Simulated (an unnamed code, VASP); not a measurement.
**Two plane-wave programs on ZnS**

```
CELL_PARAMETERS angstrom
1.90307 1.09874 9.35195
-1.90307 1.09874 9.35195
0.00000 -2.19748 9.35195
ATOMIC_POSITIONS crystal
Zn 0.99997 0.99997 0.99997
Zn 0.22227 0.22227 0.22227
Zn 0.44461 0.44461 0.44461
S 0.08327 0.08327 0.08327
S 0.52784 0.52784 0.52784
S 0.30536 0.30536 0.30536
```

Alike in both runs: task single point; functional r2SCAN; k mesh 6 × 6 × 6; occupations fermi-dirac, width 0.01 eV; no spin polarisation; Hubbard terms Zn d U = 7.0 eV.

|  | VASP | unnamed code |
| --- | --- | --- |
| version | VASP 6.6.1 | unnamed code |
| potentials or method | VASP PAW PBE potentials, release 64 (Zn, S), cutoff 520 eV | plane waves, PAW |
| valence electrons in the cell | 54 | 54 |

|  | VASP | unnamed code | unnamed code less VASP |
| --- | --- | --- | --- |
| gap on the k mesh at the Fermi level (eV) | 3.25 | 2.99 | -0.260 |

VASP's potentials were made for PBE, not for r2SCAN. The programs project onto different local orbitals, so the same U acts differently, and such runs can settle in different states.
